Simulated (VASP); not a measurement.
# SiNi3 (Pm-3m) in VASP: a series of runs

SiNi3 is run at these levels: PBEsol+D3(BJ), PBE+D3(BJ), revPBE+D3(BJ); tasks: single point.

Program: VASP 6.6.1. These are calculated values, not measurements. Logs are shortened: lines on timing, memory, paths and dates and some standing lists are left out, and cuts for length are marked.

## 1. The cell of the first run

Symmetry: Pm-3m, No. 221, cubic system. Conventional cell: a = 3.472 Å, b = 3.472 Å, c = 3.472 Å, α = 90.00°, β = 90.00°, γ = 90.00°. Si (site symmetry m-3m) has 12 Ni at 2.46 Å within 3.2 Å. Within 3.2 Å of Ni (site symmetry 4/mmm) lie 4 Si at 2.46 Å and 8 Ni at 2.46 Å.

## 2. Single point, PBEsol+D3(BJ), collinear spin (10.47 Å³/atom)

The input, INCAR:

```
ALGO = Normal
EDIFF = 1E-6
ENCUT = 600
GGA = PS
GGA_COMPAT = False
ISIF = 2
ISMEAR = 0
ISPIN = 2
IVDW = 12
LASPH = True
LCHARG = False
LMAXMIX = 4
LORBIT = 11
LREAL = False
LWAVE = False
MAGMOM = 0 0.05 0.05 -0.05
NBANDS = 29
NELM = 200
PREC = Accurate
SIGMA = 0.05
```

The input, KPOINTS:

```
k-points
0
Gamma
  8 8 8
```

The input, POSCAR:

```
SiNi3
1.0
    3.4722863152      0.0000000000      0.0000000000
    0.0000000000      3.4722863152      0.0000000000
    0.0000000000      0.0000000000      3.4722863152
Si Ni
1 3
Direct
    0.0000000000      0.0000000000      0.0000000000
    0.0000000000      0.5000000000      0.5000000000
    0.5000000000      0.0000000000      0.5000000000
    0.5000000000      0.5000000000      0.0000000000
```

Potentials or basis: VASP PAW PBE potentials, release 64 (Si, Ni).

On the command line:

```bash
$ cat potpaw_PBE.64/Si/POTCAR potpaw_PBE.64/Ni/POTCAR > POTCAR
$ mpirun -np 1 vasp_std > vasp.out
```

OUTCAR:

```text
EDIFF = 1E-6
   ENCUT = 600
   GGA = PS
   ISIF = 2
   ISMEAR = 0
   ISPIN = 2
   IVDW = 12
   LASPH = True
   LORBIT = 11
   LREAL = False
   NELM = 200
   PREC = Accurate
 IVDW          = 12

 ion  position               nearest neighbor table
   1  0.000  0.000  0.000-   2 2.46   3 2.46   4 2.46   2 2.46   3 2.46   2 2.46   4 2.46   2 2.46
                             3 2.46   4 2.46   3 2.46   4 2.46
   2  0.000  0.500  0.500-   1 2.46   3 2.46   4 2.46   1 2.46   4 2.46   1 2.46   3 2.46   1 2.46
                             3 2.46   4 2.46   4 2.46   3 2.46
   3  0.500  0.000  0.500-   1 2.46   2 2.46   4 2.46   1 2.46   4 2.46   2 2.46   4 2.46   4 2.46
                             1 2.46   2 2.46   1 2.46   2 2.46
   4  0.500  0.500  0.000-   1 2.46   2 2.46   3 2.46   2 2.46   3 2.46   1 2.46   3 2.46   3 2.46
                             1 2.46   2 2.46   2 2.46   1 2.46

  LATTYP: Found a simple cubic cell.
 ALAT       =     3.4722863152

  Lattice vectors:

 A1 = (   3.4722863152,   0.0000000000,   0.0000000000)
 A2 = (   0.0000000000,   3.4722863152,   0.0000000000)
 A3 = (   0.0000000000,   0.0000000000,   3.4722863152)

Analysis of symmetry for initial positions (statically):
=====================================================================
 Subroutine PRICEL returns:
 Original cell was already a primitive cell.

 Routine SETGRP: Setting up the symmetry group for a
 simple cubic supercell.

 Subroutine GETGRP returns: Found 48 space group operations
 (whereof 48 operations were pure point group operations)
 out of a pool of 48 trial point group operations.

The static configuration has the point symmetry O_h .

Analysis of symmetry for dynamics (positions and initial velocities):
=====================================================================
 Subroutine PRICEL returns:
 Original cell was already a primitive cell.

 Routine SETGRP: Setting up the symmetry group for a
 simple cubic supercell.

 Subroutine GETGRP returns: Found 48 space group operations
 (whereof 48 operations were pure point group operations)
 out of a pool of 48 trial point group operations.

The dynamic configuration has the point symmetry O_h .

Analysis of structural, dynamic, and magnetic symmetry:
=====================================================================
 Subroutine PRICEL returns:
 Original cell was already a primitive cell.

 Routine SETGRP: Setting up the symmetry group for a
 simple cubic supercell.

 Subroutine GETGRP returns: Found 16 space group operations
 (whereof 16 operations were pure point group operations)
 out of a pool of 48 trial point group operations.

The overall configuration has the point symmetry D_4h.

 Subroutine INISYM returns: Found 16 space group operations
 (whereof 16 operations are pure point group operations),
 and found     1 'primitive' translations

----------------------------------------------------------------------------------------

                                     Primitive cell

  volume of cell :      41.8646

  direct lattice vectors                    reciprocal lattice vectors
     3.472286315  0.000000000  0.000000000     0.287994684  0.000000000  0.000000000
     0.000000000  3.472286315  0.000000000     0.000000000  0.287994684  0.000000000
     0.000000000  0.000000000  3.472286315     0.000000000  0.000000000  0.287994684

  length of vectors
     3.472286315  3.472286315  3.472286315     0.287994684  0.287994684  0.287994684

  position of ions in fractional coordinates (direct lattice)
     0.000000000  0.000000000  0.000000000
     0.000000000  0.500000000  0.500000000
     0.500000000  0.000000000  0.500000000
     0.500000000  0.500000000  0.000000000

  ion indices of the primitive-cell ions
   primitive index   ion index
                 1           1
                 2           2
                 3           3
                 4           4

----------------------------------------------------------------------------------------

[... 23 lines left out ...]

 Following reciprocal coordinates:
            Coordinates               Weight
  0.000000  0.000000  0.000000      1.000000
  0.125000  0.000000  0.000000      4.000000
  0.000000  0.000000  0.125000      2.000000
  0.250000  0.000000  0.000000      4.000000
  0.000000  0.000000  0.250000      2.000000
  0.375000  0.000000  0.000000      4.000000
[... 16 lines left out ...]
  0.375000  0.250000  0.000000      8.000000
  0.000000  0.375000  0.250000      8.000000
 [... further k-points ...]
   k-points           NKPTS =     75   k-points in BZ     NKDIM =     75   number of bands    NBANDS=     29
   number of dos      NEDOS =    301   number of ions     NIONS =      4
   total plane-waves  NPLWV =  21952
   dimension x,y,z NGX =    28 NGY =   28 NGZ =   28
   dimension x,y,z NGXF=    56 NGYF=   56 NGZF=   56
   ions per type =               1   3
   NGX,Y,Z   is equivalent  to a cutoff of  13.41, 13.41, 13.41 a.u.
   NGXF,Y,Z  is equivalent  to a cutoff of  26.81, 26.81, 26.81 a.u.
 SYSTEM =  unknown system
   PREC   = accura    normal or accurate (medium, high low for compatibility)
   ISTART =      0    job   : 0-new  1-cont  2-samecut
   ICHARG =      2    charge: 1-file 2-atom 10-const
   ISPIN  =      2    spin polarized calculation?
   LNONCOLLINEAR =      F non collinear calculations
   LSORBIT =      F    spin-orbit coupling
   LASPH  =      T    aspherical Exc in radial PAW
   ENCUT  =  600.0 eV  44.10 Ry    6.64 a.u.   6.94  6.94  6.94*2*pi/ulx,y,z
   NELM   =    200;   NELMIN=  2; NELMDL= -5     # of ELM steps
   EDIFF  = 0.1E-05   stopping-criterion for ELM
   LREAL  =      F    real-space projection
   EDIFFG = 0.1E-04   stopping-criterion for IOM
   NSW    =      0    number of steps for IOM
   IBRION =     -1    ionic relax: 0-MD 1-quasi-New 2-CG
   NFREE  =      0    steps in history (QN), initial steepest desc. (CG)
   ISIF   =      2    stress and relaxation
   ISYM   =      2    0-nonsym 1-usesym 2-fastsym
   POTIM  = 0.5000    time-step for ionic-motion
   TEBEG  =    0.0;   TEEND  =   0.0 temperature during run
   PSTRESS=    0.0 pullay stress
   NELECT =      34.0000    total number of electrons
   NUPDOWN=      -1.0000    fix difference up-down
   EMIN   =  10.00;   EMAX   =-10.00  energy-range for DOS
   EFERMI =   0.00;   METHOD = LEGACY
   ISMEAR =     0;   SIGMA  =   0.05  broadening in eV -4-tet -1-fermi 0-gaus
   EFERMI_NEDOS =   21; number of points for ismear=-14 and -15
   IALGO  =     38    algorithm
   IMIX   =      4    mixing-type and parameters
     AMIX     =   0.40;   BMIX     =  1.00
     AMIX_MAG =   1.60;   BMIX_MAG =  1.00
  volume/ion in A,a.u.               =      10.47        70.63
  Fermi-wavevector in a.u.,A,eV,Ry     =   1.527398  2.886364 31.741647  2.332945
  Thomas-Fermi vector in A             =   2.635300
   LORBIT       =     11    0 simple, 1 ext, 2 COOP (PROOUT), +10 PAW based schemes
   GGA     = PS    functional components
   LHFCALC =     F    Hartree Fock is set to
   AEXX    =    0.0000 exact exchange contribution
   IVDW    =    12    specifies the selected vdW correction
   LEPSILON=     F    determine dielectric tensor
   LRPA    =     F    only Hartree local field effects (RPA)
 spin polarized calculation
 Gauss-broadening in eV      SIGMA  =   0.05
  energy-cutoff  :      600.00
  volume of cell :       41.86
 maximum number of plane-waves:      1420
 NGX is ok and might be reduce to    28

 number of electron      33.9999973 magnetization       0.0001874

 number of electron      33.9999973 magnetization      -0.0000094

 Free energy of the ion-electron system (eV)
  ---------------------------------------------------
  ext. energy  EPLUGINS =         0.00000000
  ---------------------------------------------------
  free energy    TOTEN  =       -26.28868307 eV

  energy without entropy =      -26.28649801  energy(sigma->0) =      -26.28759054

 E-fermi :  10.9404     XC(G=0): -13.4015

 val. band max:       10.8846457381   @ k =   0.0000   0.1250   0.1250
 cond. band min:      10.9626231094   @ k =   0.3750   0.3750   0.5000
 fundamental gap:      0.0779773713
 Fermi energy:        10.9403874916

 spin component 1

 k-point     1 :       0.0000    0.0000    0.0000
  band No.  band energies     occupation
      1      -1.2145      1.00000
      2       5.8786      1.00000
      3       6.7007      1.00000
      4       6.7007      1.00000
      5       7.2418      1.00000
      6       7.2418      1.00000
[... 757 lines left out ...]
     28      25.4487      0.00000
     29      25.5940      0.00000

 [... further k-points ...]

 spin component 2

 k-point     1 :       0.0000    0.0000    0.0000
  band No.  band energies     occupation
      1      -1.2146      1.00000
      2       5.8786      1.00000
      3       6.7007      1.00000
      4       6.7007      1.00000
      5       7.2418      1.00000
      6       7.2418      1.00000
[... 757 lines left out ...]
     28      25.4487      0.00000
     29      25.5939      0.00000

 [... further k-points ...]

------------------------ aborting loop because EDIFF is reached ----------------------------------------

 Edisp (eV)   -1.81516

 E8    (eV) :    -1.1792

  FORCE on cell =-STRESS in cart. coord.  units (eV):
  Direction    XX          YY          ZZ          XY          YZ          ZX
  --------------------------------------------------------------------------------------
  -------------------------------------------------------------------------------------
  Total      -2.41281    -2.41281    -2.41301     0.00000     0.00000     0.00000
  in kB     -92.33950   -92.33950   -92.34711     0.00000     0.00000     0.00000
  external pressure =      -92.34 kB  Pullay stress =        0.00 kB

 VOLUME and BASIS-vectors are now :
 -----------------------------------------------------------------------------
  energy-cutoff  :      600.00
  volume of cell :       41.86
      direct lattice vectors                 reciprocal lattice vectors
     3.472286315  0.000000000  0.000000000     0.287994684  0.000000000  0.000000000
     0.000000000  3.472286315  0.000000000     0.000000000  0.287994684  0.000000000
     0.000000000  0.000000000  3.472286315     0.000000000  0.000000000  0.287994684

 POSITION                                       TOTAL-FORCE (eV/Angst)
 -----------------------------------------------------------------------------------
      0.00000      0.00000      0.00000         0.000000      0.000000      0.000000
      0.00000      1.73614      1.73614         0.000000      0.000000      0.000000
      1.73614      0.00000      1.73614         0.000000      0.000000      0.000000
      1.73614      1.73614      0.00000         0.000000      0.000000      0.000000
 -----------------------------------------------------------------------------------
    total drift:                                0.000000      0.000000      0.000000

  FREE ENERGIE OF THE ION-ELECTRON SYSTEM (eV)
  ---------------------------------------------------
  free  energy   TOTEN  =       -28.1038464237 eV

  energy  without entropy=      -28.1016613557  energy(sigma->0) =      -28.10275389

 total charge

# of ion       s       p       d       tot
------------------------------------------
    1        0.728   0.834   0.000   1.562
    2        0.502   0.606   8.429   9.537
    3        0.502   0.606   8.429   9.537
    4        0.502   0.606   8.429   9.537
--------------------------------------------------
tot          2.235   2.652  25.287  30.173

 magnetization (x)

# of ion       s       p       d       tot
------------------------------------------
    1       -0.000   0.000   0.000  -0.000
    2       -0.000  -0.000  -0.000  -0.000
    3       -0.000  -0.000  -0.000  -0.000
    4        0.000   0.000   0.000   0.000
--------------------------------------------------
tot         -0.000   0.000  -0.000  -0.000
```

Run time: 3.2 min. Hardware: 1 thread of Oxide Virtual Turin-like, shared host; peak memory 0.26 GiB.

What came out:

| Quantity | Value |
| --- | --- |
| Free energy | -28.1038 eV |
| Pressure | -9.2 GPa |
| Band gap on the k mesh | zero (filled and empty bands overlap) |
| Net moment | 0.00 μB per cell |
| Valence electrons inside the program's atomic spheres | Si 1.56; Ni 9.54 |
| Dispersion energy per atom | -0.454 eV |

Caveat: the cell stands under tension; the PAW data sets were made with another functional, which shifts forces and pressure a little.

## 3. Single point, PBE+D3(BJ), collinear spin (10.62 Å³/atom)

This run uses another cell than the first one, of 10.62 Å³/atom.

Edit INCAR of step 2 so:

```diff
@@ -3,3 +3,3 @@
 ENCUT = 600
-GGA = PS
+GGA = PE
 GGA_COMPAT = False
@@ -10,3 +10,4 @@
 LASPH = True
-LCHARG = False
+LCHARG = True
+LELF = True
 LMAXMIX = 4
@@ -14,2 +15,3 @@
 LREAL = False
+LVHAR = True
 LWAVE = False
```

KPOINTS is that of step 2.

The input, POSCAR:

```
SiNi3
1.0
    3.4888854245      0.0000000000      0.0000000000
    0.0000000000      3.4888854245      0.0000000000
    0.0000000000      0.0000000000      3.4888854245
Si Ni
1 3
Direct
    0.0000000000      0.0000000000      0.0000000000
    0.0000000000      0.5000000000      0.5000000000
    0.5000000000      0.0000000000      0.5000000000
    0.5000000000      0.5000000000      0.0000000000
```

Potentials or basis: VASP PAW PBE potentials, release 64 (Si, Ni).

On the command line:

```bash
$ cat potpaw_PBE.64/Si/POTCAR potpaw_PBE.64/Ni/POTCAR > POTCAR
$ mpirun -np 1 vasp_std > vasp.out
```

It took 4 min on 1 thread of Oxide Virtual Turin-like, shared host; peak memory 0.26 GiB.

It converged, with:

```yaml
Free_energy: -25.6792 eV
Pressure: -4.6 GPa
Band_gap_on_the_k_mesh: zero (filled and empty bands overlap)
Net_moment: 0.00 μB per cell
Valence_electrons_inside_the_program's_atomic_spheres: Si 1.56; Ni 9.50
Dispersion_energy_per_atom: -0.502 eV
```

Levels at points of the mesh, in eV from the Fermi level:
Spin up:
| k point | band 15 | band 16 | band 17 | band 18 | band 19 | band 20 |
| --- | --- | --- | --- | --- | --- | --- |
| (0.00, 0.00, 0.00) | -0.63 | -0.30 | 0.04 | 0.04 | 0.04 | 4.97 |
| (0.50, 0.00, 0.00) | -1.16 | -0.56 | 0.04 | 3.66 | 3.66 | 5.31 |
| (0.00, 0.00, 0.50) | -1.16 | -0.56 | 0.04 | 3.66 | 3.66 | 5.31 |
| (0.50, 0.50, 0.00) | -1.13 | -1.03 | -0.96 | 0.67 | 0.67 | 5.68 |
| (0.00, 0.50, 0.50) | -1.13 | -1.03 | -0.96 | 0.67 | 0.67 | 5.68 |
| (0.50, 0.50, 0.50) | -1.26 | -0.42 | -0.20 | -0.20 | -0.20 | 1.27 |
Spin down:
```tsv
k point	band 13	band 14	band 15	band 16	band 17	band 18	band 19	band 20	band 21	band 22
(0.00, 0.00, 0.00)	-0.90	-0.63	-0.63	-0.30	0.04	0.04	0.04	4.97	6.40	6.40
(0.50, 0.00, 0.00)	-1.33	-1.31	-1.16	-0.56	0.04	3.66	3.66	5.31	5.31	5.32
(0.00, 0.00, 0.50)	-1.33	-1.31	-1.16	-0.56	0.04	3.66	3.66	5.31	5.31	5.32
(0.50, 0.50, 0.00)	-1.46	-1.45	-1.13	-1.03	-0.96	0.67	0.67	5.68	6.41	7.73
(0.00, 0.50, 0.50)	-1.46	-1.45	-1.13	-1.03	-0.96	0.67	0.67	5.68	6.41	7.73
(0.50, 0.50, 0.50)	-1.47	-1.26	-1.26	-0.42	-0.20	-0.20	-0.20	1.27	4.09	4.09
```

Caveat: the cell stands under tension.

[end of part 1 of 2]

The gap in the log of VASP goes by the Fermi energy; the results here count the filled bands.